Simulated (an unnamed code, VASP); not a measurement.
**Two plane-wave programs on Fe**

The input POSCAR:

```
Fe
1.0
    2.5565349894      0.0000000000      0.0000000000
   -1.2782674947      2.2140242464      0.0000000000
    0.0000000000      0.0000000000      8.5877633309
Fe
4
Direct
    1.0000000000      1.0000000000      0.0000000000
    0.0000000000      0.0000000000      0.5000000000
    0.3333333333      0.6666666667      0.2500000000
    0.6666666667      0.3333333333      0.7500000000
```

INCAR.step1

```
SYSTEM = Fe
PREC = Accurate
ENCUT = 520
ISMEAR = -1
SIGMA = 0.05
LREAL = .FALSE.
LASPH = .TRUE.
NELM = 150
ISPIN = 2
MAGMOM = 2.917 2.917 2.918 2.918
LMAXMIX = 4
NBANDS = 28
GGA = PE
ALGO = Normal
EDIFF = 1E-4
LWAVE = .TRUE.
LCHARG = .FALSE.
```

INCAR.step2

```
SYSTEM = Fe
PREC = Accurate
ENCUT = 520
EDIFF = 1E-6
ISMEAR = -1
SIGMA = 0.05
LREAL = .FALSE.
LASPH = .TRUE.
NELM = 150
ALGO = Normal
ISIF = 2
LWAVE = .FALSE.
LCHARG = .TRUE.
ISPIN = 2
MAGMOM = 2.917 2.917 2.918 2.918
LORBIT = 11
LMAXMIX = 4
METAGGA = R2SCAN
LMIXTAU = .TRUE.
LELF = .TRUE.
LVHAR = .TRUE.
NBANDS = 28
ISTART = 1
```

Contents of KPOINTS:

```
Automatic mesh
0
G
  19 19 5
  0 0 0
```

Input for the unnamed code:

```yaml
crystal:
  lattice:
    - [2.5565349894, 0.0, 0.0]
    - [-1.2782674947, 2.2140242464, 0.0]
    - [0.0, 0.0, 8.5877633309]
  atoms:
    - { symbol: Fe, position: [1.0, 1.0, 0.0], spin: 2.917 }
    - { symbol: Fe, position: [0.0, 0.0, 0.5], spin: 2.917 }
    - { symbol: Fe, position: [0.3333333333, 0.6666666667, 0.25], spin: 2.918 }
    - { symbol: Fe, position: [0.6666666667, 0.3333333333, 0.75], spin: 2.918 }
hamiltonian:
  xc: r2scan
  pseudopotentials:
    kind: paw
    paw:
      Fe: "pseudopotentials/Fe.paw"
basis:
  ecutwfc: 500
  fft_grid_basis: typed
kpoints:
  mp_grid: { grid: [19, 19, 5], shift: [0, 0, 0] }
magnetization:
  spin_polarized: true
scf:
  occupations: { method: fermi_dirac, width: 0.05 }
```

Alike in both runs: task single point; functional r2SCAN; k mesh 19 × 19 × 5; occupations fermi-dirac, width 0.05 eV; collinear spin.

```csv
,VASP,unnamed code
version,VASP 6.6.1,unnamed code
potentials or method,"VASP PAW PBE potentials, release 64 (Fe)","plane waves (500 eV) with PAW, scalar-relativistic"
plane-wave cutoff (eV),520,500
valence electrons in the cell,32,64
```

```tsv
	VASP	unnamed code	unnamed code less VASP
net moment per atom (μB)	2.80	2.81	+0.006
size of the moment on the site where the two differ most (μB)	2.85	2.93	+0.070
```

VASP's potentials were made for PBE, not for r2SCAN. Site moments also hang on the region over which each program counts them. VASP's potentials hold 32 valence electrons a cell and the unnamed code's 64, so a difference there can come from the potentials and not from the codes. The unnamed code's warnings: stability check not made.

Time and hardware:

- unnamed code: 143 s of wall time on 1 thread of an Intel Xeon Platinum 8259CL (Skylake/Cascade Lake), started by `dft run input.yaml --threads 1 --pin off --max-ram 3584MiB --backend cpu --events-out ev --progress --plain --runs-dir out`.

Each time is that of a single run on a host shared with other jobs, which can slow it. A time includes anything else that the run computed. The unnamed code was a development build. These times show the scale of the cost.
